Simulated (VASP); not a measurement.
# SnO (Cmme) in VASP: further runs, part 2 of 2

VASP 6.6.1. The steps go on from the part before.

### Step 3. Single point, LDA (strain +0.0150 x Voigt [0, 0, 0, 0, 0, 1])

INCAR

```
ALGO     = Normal         # electronic algorithm
EDIFF    = 1E-6           # SCF threshold, eV
ENCUT    = 520            # plane-wave cutoff, eV
ISIF     = 2              # what is computed and relaxed
ISMEAR   = 0              # smearing method
LASPH    = T              # aspherical terms in the spheres
LCHARG   = F              # write CHGCAR
LREAL    = F              # projectors in reciprocal space
LWAVE    = F              # write WAVECAR
NBANDS   = 28             # bands
NELM     = 100            # most SCF steps
PREC     = Accurate       # precision mode
SIGMA    = 0.03           # smearing width, eV
```

KPOINTS

```
k-points
0
Gamma
  10 10 8
```

POSCAR

```
SnO
1.0
    3.8020000000      0.0285150000      0.0000000000
    0.0285150000      3.8020000000      0.0000000000
    0.0000000000      0.0000000000      4.8360000000
Sn O
2 2
Direct
    0.0000000000      0.5000000000      0.2385000000
    0.5000000000      0.0000000000      0.7615000000
    0.0000000000      0.0000000000      0.0000000000
    0.5000000000      0.5000000000      0.0000000000
```

Potentials or basis: VASP PAW LDA potentials, release 64 (Sn_d, O).

Launch:

```bash
$ cat potpaw_LDA.64/Sn_d/POTCAR potpaw_LDA.64/O/POTCAR > POTCAR
$ mpirun -np 1 vasp_std > vasp.out
```

OUTCAR:

```text
EDIFF = 1E-6
   ENCUT = 520
   ISIF = 2
   ISMEAR = 0
   LASPH = T
   LREAL = F
   NELM = 100
   PREC = Accurate

 ion  position               nearest neighbor table
   1  0.000  0.500  0.239-   3 2.22   4 2.22   3 2.22   4 2.22   2 3.53   2 3.53   2 3.56   2 3.56
                             2 3.68   2 3.68   2 3.71   2 3.71
   2  0.500  0.000  0.761-   3 2.22   4 2.22   4 2.22   3 2.22   1 3.53   1 3.53   1 3.56   1 3.56
                             1 3.68   1 3.68   1 3.71   1 3.71
[... 951 lines left out ...]
  --------------------------------------------------------------------------------------
  -------------------------------------------------------------------------------------
  Total       -1.1234933     -1.1234933     -1.0635925     -0.5487878      0.0000000      0.0000000
  in kB      -25.7510534    -25.7510534    -24.3780937    -12.5785030      0.0000000      0.0000000
  external PRESSURE =     -25.2934002 kB  Pullay stress =       0.0000000 kB

 VOLUME and BASIS-vectors are now :
 -----------------------------------------------------------------------------
  energy-cutoff  :      520.00
  volume of cell :       69.90
      direct lattice vectors                 reciprocal lattice vectors
     3.802000000  0.028515000  0.000000000     0.263034259 -0.001972757  0.000000000
     0.028515000  3.802000000  0.000000000    -0.001972757  0.263034259  0.000000000
     0.000000000  0.000000000  4.836000000     0.000000000  0.000000000  0.206782465

 POSITION                                       TOTAL-FORCE (eV/Angst)
 -----------------------------------------------------------------------------------
      0.01426      1.90100      1.15339        -0.000000      0.000000     -0.151283
      1.90100      0.01426      3.68261        -0.000000      0.000000      0.151283
      0.00000      0.00000      0.00000         0.000000      0.000000      0.000000
      1.91526      1.91526      0.00000        -0.000000      0.000000      0.000000
 -----------------------------------------------------------------------------------
    total drift:                                0.000000      0.000000      0.000000

  FREE ENERGIE OF THE ION-ELECTRON SYSTEM (eV)
  ---------------------------------------------------
  free  energy   TOTEN  =       -25.7052187626 eV

  energy  without entropy=      -25.7051776636  energy(sigma->0) =      -25.70519821
```

stdout:

```text
POSCAR found type information on POSCAR SnO
 POSCAR found :  2 types and       4 ions
 scaLAPACK will be used
 LDA part: xc-table for (Slater(with rela. corr.)+CA(PZ))
 , standard interpolation
 POSCAR, INCAR and KPOINTS ok, starting setup
 FFT: planning ... GRIDC
 FFT: planning ... GRID_SOFT
 FFT: planning ... GRID
 WAVECAR not read
 entering main loop
```

It took 5.5 min on 1 thread of Intel Xeon 8259CL, shared host; peak memory 0.34 GiB.

Results:

* Free energy: -25.7052 eV
* Pressure: -2.5 GPa
* Largest force: 0.151 eV/Å
* Band gap on the k mesh: 0.06 eV (least direct gap 1.90 eV)

Forces on the atoms (eV/Å):
```
Sn   0.000  0.000 -0.151
Sn   0.000  0.000  0.151
O    0.000  0.000  0.000
O    0.000  0.000  0.000
```

Levels at points of the mesh, in eV from the valence-band top:
```tsv
k point	band 16	band 17	band 18	band 19	band 20	band 21	band 22	band 23	band 24	band 25
(0.00, 0.00, 0.00)	-6.29	-3.46	-3.25	-3.05	-0.01	2.07	4.25	4.63	4.73	5.58
(0.50, 0.00, 0.00)	-5.03	-4.85	-4.85	-2.70	-2.70	3.15	3.15	5.84	5.84	5.94
(0.50, 0.50, 0.00)	-5.13	-2.55	-2.41	-1.92	-1.84	0.06	0.09	4.33	4.45	7.17
(0.00, 0.00, 0.50)	-3.53	-3.27	-3.11	-3.07	-2.19	1.55	2.85	2.95	3.66	7.86
(0.50, 0.00, 0.50)	-5.49	-4.81	-4.81	-1.72	-1.72	2.56	2.56	5.37	5.37	6.59
(0.50, 0.50, 0.50)	-5.59	-2.78	-2.60	-2.55	-2.41	2.35	2.38	3.97	4.03	5.52
```

Caveat: the cell differs from its parent crystal (strain +0.0150 x Voigt [0, 0, 0, 0, 0, 1]); semilocal functionals underestimate gaps, and a narrow one can read as zero; spin-orbit coupling is left out, which moves the levels of the heavy elements. A k mesh can miss the band edges.

### Step 4. Single point, LDA (strain -0.0100 x Voigt [0, 0, 0, 0, 0, 1])

INCAR

```
ALGO = Normal
EDIFF = 1E-7
ENCUT = 520
ISIF = 2
ISMEAR = 0
LASPH = True
LCHARG = True
LELF = True
LREAL = False
LVHAR = True
LWAVE = False
NBANDS = 28
NELM = 60
PREC = Accurate
SIGMA = 0.03
```

KPOINTS is that of step 3.

Edit POSCAR of step 3 so:

```diff
@@ -2,4 +2,4 @@
 1.0
-    3.8020000000      0.0285150000      0.0000000000
-    0.0285150000      3.8020000000      0.0000000000
+    3.8020000000     -0.0190100000      0.0000000000
+   -0.0190100000      3.8020000000      0.0000000000
     0.0000000000      0.0000000000      4.8360000000
```

Launch:

```bash
$ cat potpaw_LDA.64/Sn_d/POTCAR potpaw_LDA.64/O/POTCAR > POTCAR
$ mpirun -np 1 vasp_std > vasp.out
```

Wall time 6.1 min (1 thread of Intel Xeon 8259CL, shared host); peak memory 0.34 GiB.

The run converged. Its results:

| Property | Result |
| --- | --- |
| Free energy | -25.7075 eV |
| Pressure | -2.5 GPa |
| Largest force | 0.152 eV/Å |
| Band gap on the k mesh | 0.06 eV (least direct gap 1.92 eV) |

Forces in eV/Å, atoms in the order of the input:
```
Sn   0.000  0.000 -0.152
Sn   0.000  0.000  0.152
O    0.000  0.000  0.000
O    0.000  0.000  0.000
```

Stress tensor (GPa, compression positive):
```
-2.56  0.84  0.00
 0.84 -2.56  0.00
 0.00  0.00 -2.42
```

Levels at points of the mesh, in eV from the valence-band top:
| k point | band 17 | band 18 | band 19 | band 20 | band 21 | band 22 | band 23 | band 24 |
| --- | --- | --- | --- | --- | --- | --- | --- | --- |
| (0.00, 0.00, 0.00) | -3.46 | -3.22 | -3.08 | -0.01 | 2.08 | 4.25 | 4.64 | 4.71 |
| (0.50, 0.00, 0.00) | -4.85 | -4.85 | -2.70 | -2.70 | 3.15 | 3.15 | 5.86 | 5.86 |
| (0.50, 0.50, 0.00) | -2.52 | -2.43 | -1.91 | -1.85 | 0.06 | 0.09 | 4.35 | 4.43 |
| (0.00, 0.00, 0.50) | -3.24 | -3.11 | -3.10 | -2.19 | 1.55 | 2.87 | 2.94 | 3.67 |
| (0.50, 0.00, 0.50) | -4.82 | -4.82 | -1.72 | -1.72 | 2.57 | 2.57 | 5.38 | 5.38 |
| (0.50, 0.50, 0.50) | -2.75 | -2.63 | -2.52 | -2.43 | 2.36 | 2.38 | 3.98 | 4.02 |

Caveat: the cell differs from its parent crystal (strain -0.0100 x Voigt [0, 0, 0, 0, 0, 1]); semilocal functionals underestimate gaps, and a narrow one can read as zero; spin-orbit coupling is left out, which moves the levels of the heavy elements. A k mesh can miss the band edges.

### Step 5. Summary

| cell | gap on the mesh (eV) | pressure (GPa) | largest force (eV/Å) |
| --- | --- | --- | --- |
| a = 3.802, b = 3.802, c = 4.836 Å, angles 90.0, 90.0, 91.1°, 4 atoms | 0.05 | -2.5 | 0.15 |
| a = 3.802, b = 3.802, c = 4.836 Å, angles 90.0, 90.0, 89.1°, 4 atoms | 0.06 | -2.5 | 0.15 |
| a = 3.802, b = 3.802, c = 4.836 Å, angles 90.0, 90.0, 90.6°, 4 atoms | 0.06 | -2.5 | 0.15 |

Alike in all rows: task single point; level LDA; potentials or basis VASP PAW LDA potentials, release 64 (Sn_d, O); no spin polarisation; k mesh 10 × 10 × 8; cutoff (eV) 520; smearing gaussian 0.03 eV.

Caveats: semilocal functionals underestimate gaps, and a narrow one can read as zero; spin-orbit coupling is left out, which moves the levels of the heavy elements.

Absolute energies hang on the potentials; compare differences alone.
